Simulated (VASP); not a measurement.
# Tb (P6_3/mmc) in VASP: single point with PBE+U

Aim: the single point of Tb with PBE+U.

Program: VASP 6.6.1. These are calculated values, not measurements. Logs are shortened: lines on timing, memory, paths and dates and some standing lists are left out, and cuts for length are marked.

## (1) The cell of the first run

It takes space group P6_3/mmc (No. 194, hexagonal). The conventional cell has a = 3.601 Å, b = 3.601 Å, c = 5.694 Å, α = 90.00°, β = 90.00°, γ = 120.00°. Within 4.6 Å of Tb (site symmetry -6m2) lie 12 Tb at 3.53 to 3.60 Å.

## (2) Single point, PBE+U, collinear spin, antiferromagnetic start

INCAR

```
SYSTEM = Tb
  ALGO = All
  EDIFF = 1E-6
  ENCUT = 690
  GGA = PE
  GGA_COMPAT = .FALSE.
  ISEARCH = 1
  ISIF = 2
  ISMEAR = -1
  ISPIN = 2
  KPAR = 4
  LASPH = .TRUE.
  LCHARG = .FALSE.
  LDAU = .TRUE.
  LDAUJ = 0
  LDAUL = 3
  LDAUPRINT = 1
  LDAUTYPE = 2
  LDAUU = 6
  LMAXMIX = 6
  LORBIT = 11
  LREAL = .FALSE.
  LWAVE = .FALSE.
  MAGMOM = -4.99 5.03
  NBANDS = 30
  NELM = 300
  PREC = Accurate
  SIGMA = 0.05
```

KPOINTS

```
k-points
0
G
  7 7 4
  0 0 0
```

POSCAR

```
Tb
1.0
    3.6010000000      0.0000000000      0.0000000000
   -1.8005000000      3.1185574790      0.0000000000
    0.0000000000      0.0000000000      5.6936000000
Tb
2
Direct
    0.6666666667      0.3333333333      0.7500000000
    0.3333333333      0.6666666667      0.2500000000
```

Potentials or basis: VASP PAW PBE potentials, release 64 (Tb).

Run with:

```bash
> cat potpaw_PBE.64/Tb/POTCAR > POTCAR
> mpirun -np 4 vasp_std > vasp.out
```

OUTCAR:

```text
SYSTEM = Tb
   EDIFF = 1E-6
   ENCUT = 690
   GGA = PE
   ISIF = 2
   ISMEAR = -1
   ISPIN = 2
   LASPH = .TRUE.
   LORBIT = 11
   LREAL = .FALSE.
   NELM = 300
   PREC = Accurate

 ion  position               nearest neighbor table
   1  0.667  0.333  0.750-   2 3.53   2 3.53   2 3.53   2 3.53   2 3.53   2 3.53
   2  0.333  0.667  0.250-   1 3.53   1 3.53   1 3.53   1 3.53   1 3.53   1 3.53

  LATTYP: Found a hexagonal cell.
 ALAT       =     3.6010000000
 C/A-ratio  =     1.5811163566

  Lattice vectors:

 A1 = (   3.6010000000,   0.0000000000,   0.0000000000)
 A2 = (  -1.8005000000,   3.1185574790,   0.0000000000)
 A3 = (   0.0000000000,   0.0000000000,   5.6936000000)

Analysis of symmetry for initial positions (statically):
=====================================================================
 Subroutine PRICEL returns:
 Original cell was already a primitive cell.

 Routine SETGRP: Setting up the symmetry group for a
 hexagonal supercell.

 Subroutine GETGRP returns: Found 24 space group operations
 (whereof 12 operations were pure point group operations)
 out of a pool of 24 trial point group operations.

The static configuration has the point symmetry D_3d.
 The point group associated with its full space group is D_6h.

Analysis of symmetry for dynamics (positions and initial velocities):
=====================================================================
 Subroutine PRICEL returns:
 Original cell was already a primitive cell.

 Routine SETGRP: Setting up the symmetry group for a
 hexagonal supercell.

 Subroutine GETGRP returns: Found 24 space group operations
 (whereof 12 operations were pure point group operations)
 out of a pool of 24 trial point group operations.

The dynamic configuration has the point symmetry D_3d.
 The point group associated with its full space group is D_6h.

Analysis of structural, dynamic, and magnetic symmetry:
[... 232 lines left out ...]
  o =  0.9916  v =  0.0000 -0.9998  0.0000  0.0000  0.0000  0.0204 -0.0000  0.0000  0.0000  0.0000  0.0000  0.0000  0.0000  0.0000      0.0000  0.0000  0.0000  0.0000  0.0000  0.0000  0.0000  0.0000  0.0000  0.0000  0.0000  0.0000  0.0000  0.0000
  o =  0.9920  v =  0.0000 -0.0000 -1.0000 -0.0000  0.0000  0.0000 -0.0000  0.0000  0.0000  0.0000  0.0000  0.0000  0.0000  0.0000      0.0000  0.0000  0.0000  0.0000  0.0000  0.0000  0.0000  0.0000  0.0000  0.0000  0.0000  0.0000  0.0000  0.0000
  o =  0.9920  v =  0.0000 -0.0000 -0.0000 -0.0000 -1.0000 -0.0000  0.0000  0.0000  0.0000  0.0000  0.0000  0.0000  0.0000  0.0000      0.0000  0.0000  0.0000  0.0000  0.0000  0.0000  0.0000  0.0000  0.0000  0.0000  0.0000  0.0000  0.0000  0.0000
  o =  0.9923  v =  0.0000  0.0000  0.0000 -1.0000  0.0000  0.0000  0.0000  0.0000  0.0000  0.0000  0.0000  0.0000  0.0000  0.0000      0.0000  0.0000  0.0000  0.0000  0.0000  0.0000  0.0000  0.0000  0.0000  0.0000  0.0000  0.0000  0.0000  0.0000

 number of electron      37.9999999 magnetization       0.0000090

 Free energy of the ion-electron system (eV)
  ---------------------------------------------------
  ext. energy  EPLUGINS =         0.00000000
  ---------------------------------------------------
  free energy    TOTEN  =       -17.30149193 eV

  energy without entropy =      -17.27566128  energy(sigma->0) =      -17.28857661

 E-fermi :   2.9957     XC(G=0): -10.1377

 val. band max:        2.9704243188   @ k =   0.1429   0.1429   0.5000
 cond. band min:       3.0378691529   @ k =   0.4286  -0.0000   0.2500
 fundamental gap:      0.0674448340
 Fermi energy:         2.9957258135

 spin component 1

 k-point     1 :       0.0000    0.0000    0.0000
  band No.  band energies     occupation
      1     -43.8438      1.00000
      2     -41.0643      1.00000
      3     -21.0901      1.00000
      4     -19.7134      1.00000
      5     -19.7134      1.00000
      6     -18.7097      1.00000
[... 781 lines left out ...]
     29       6.1115      0.00000
     30       6.7899      0.00000
 Fermi energy:         2.9957258135

 spin component 2

 k-point     1 :       0.0000    0.0000    0.0000
  band No.  band energies     occupation
      1     -43.8438      1.00000
      2     -41.0643      1.00000
      3     -21.0901      1.00000
      4     -19.7134      1.00000
      5     -19.7134      1.00000
      6     -18.7097      1.00000
[... 781 lines left out ...]
     29       6.1115      0.00000
     30       6.7899      0.00000

------------------------ aborting loop because EDIFF is reached ----------------------------------------

  FORCE on cell =-STRESS in cart. coord.  units (eV):
  Direction    XX          YY          ZZ          XY          YZ          ZX
  --------------------------------------------------------------------------------------
  -------------------------------------------------------------------------------------
  Total        0.0396146      0.0396146      1.0250028      0.0000000      0.0000000     -0.0000000
  in kB        0.9926626      0.9926626     25.6845409      0.0000000      0.0000000     -0.0000000
  external PRESSURE =       9.2232887 kB  Pullay stress =       0.0000000 kB

 VOLUME and BASIS-vectors are now :
 -----------------------------------------------------------------------------
  energy-cutoff  :      690.00
  volume of cell :       63.94
      direct lattice vectors                 reciprocal lattice vectors
     3.601000000  0.000000000  0.000000000     0.277700639  0.160330539  0.000000000
    -1.800500000  3.118557479  0.000000000     0.000000000  0.320661077  0.000000000
     0.000000000  0.000000000  5.693600000     0.000000000  0.000000000  0.175635802

 POSITION                                       TOTAL-FORCE (eV/Angst)
 -----------------------------------------------------------------------------------
      1.80050      1.03952      4.27020         0.000000     -0.000000      0.000000
     -0.00000      2.07904      1.42340        -0.000000      0.000000      0.000000
 -----------------------------------------------------------------------------------
    total drift:                                0.000000     -0.000000      0.000000

  FREE ENERGIE OF THE ION-ELECTRON SYSTEM (eV)
  ---------------------------------------------------
  free  energy   TOTEN  =       -17.3014919295 eV

  energy  without entropy=      -17.2756617752  energy(sigma->0) =      -17.28857685

 total charge

# of ion       s       p       d       f       tot
--------------------------------------------------
    1        2.089   5.598   0.612   7.932  16.231
    2        2.089   5.598   0.612   7.932  16.231
--------------------------------------------------
tot          4.178  11.196   1.224  15.864  32.463

 magnetization (x)

# of ion       s       p       d       f       tot
--------------------------------------------------
    1       -0.008   0.048  -0.170  -5.935  -6.065
    2        0.008  -0.048   0.170   5.935   6.065
--------------------------------------------------
tot          0.000   0.000   0.000   0.000   0.000
```

OSZICAR:

```text
N       E                     dE             d eps       ncg     rms           ort
DAV:   1     0.310713198983E+03    0.31071E+03   -0.17869E+04   720   0.884E+03
DAV:   2     0.712320706013E+02   -0.23948E+03   -0.20996E+03   720   0.520E+02
[... 14 lines left out ...]
CGA:  82    -0.173014857361E+02   -0.16650E-05   -0.16633E-05   720   0.417E-05  -0.229E-06
CGA:  83    -0.173014874352E+02   -0.16991E-05   -0.17044E-05   720   0.350E-05  -0.237E-06
CGA:  84    -0.173014887059E+02   -0.12706E-05   -0.12672E-05   720   0.288E-05  -0.135E-06
CGA:  85    -0.173014898372E+02   -0.11313E-05   -0.11310E-05   720   0.266E-05  -0.567E-07
CGA:  86    -0.173014909759E+02   -0.11387E-05   -0.11381E-05   720   0.246E-05   0.689E-08
CGA:  87    -0.173014919295E+02   -0.95367E-06   -0.95509E-06   720   0.198E-05   0.480E-07
   1 F= -.17301492E+02 E0= -.17288577E+02  d E =-.258302E-01  mag=     0.0000
```

stdout:

```text
POSCAR found type information on POSCAR Tb
 POSCAR found :  1 types and       2 ions
 scaLAPACK will be used
 LDA part: xc-table for (Slater+PW92), standard interpolation
 POSCAR, INCAR and KPOINTS ok, starting setup
 FFT: planning ... GRIDC
[... 94 lines left out ...]
 gam= 0.888 trial= 0.518  step=  0.5569 mean=  0.5176
 gam= 0.816 g(H,U,f)=  0.423E-02 0.189E-03 0.572E-05 ort(H,U,f) = 0.184E-03-0.184E-03-0.106E-04
 gam= 0.816 trial= 0.522  step=  0.5772 mean=  0.5215
 gam= 0.645 g(H,U,f)=  0.261E-02 0.225E-03 0.111E-04 ort(H,U,f) = 0.158E-03-0.158E-03-0.109E-04
 gam= 0.645 trial= 0.527  step=  0.7998 mean=  0.5271
 gam= 0.869 g(H,U,f)=  0.232E-02 0.150E-03 0.719E-05 ort(H,U,f) = 0.479E-05-0.126E-04 0.817E-06
 gam= 0.869 trial= 0.554  step=  0.6465 mean=  0.5544
 gam= 1.064 g(H,U,f)=
```

Wall time 3.7 min (4 MPI ranks of Intel Xeon Platinum 8488C (Sapphire Rapids), shared host); peak memory 0.42 GiB.

What came out:

```
Free energy                                           : -17.3015 eV
Pressure                                              : 0.9 GPa
Band gap on the k mesh                                : zero (filled and empty bands overlap)
Net moment                                            : 0.00 μB per cell
Site moments                                          : Tb -6.07, +6.07 μB
Valence electrons inside the program's atomic spheres : Tb 16.23
```

Stress tensor (GPa, compression positive):
```
0.10 0.00 0.00
0.00 0.10 0.00
0.00 0.00 2.57
```

Eigenvalues of the final occupation matrices:
```csv
site,spin,trace,eigenvalues
site 1 f,1,1.00,0.00 0.00 0.00 0.00 0.00 0.01 0.98
site 1 f,2,6.94,0.99 0.99 0.99 0.99 0.99 0.99 0.99
site 2 f,1,6.94,0.99 0.99 0.99 0.99 0.99 0.99 0.99
site 2 f,2,1.00,0.00 0.00 0.00 0.00 0.00 0.01 0.98
```

Caveat: the magnetic or orbital state may not be the lowest; the antiferromagnetic order is the one typed at the start, and another may lie lower; spin-orbit coupling is left out, which moves the levels of the heavy elements.

The gap in the log of VASP goes by the Fermi energy; the results here count the filled bands.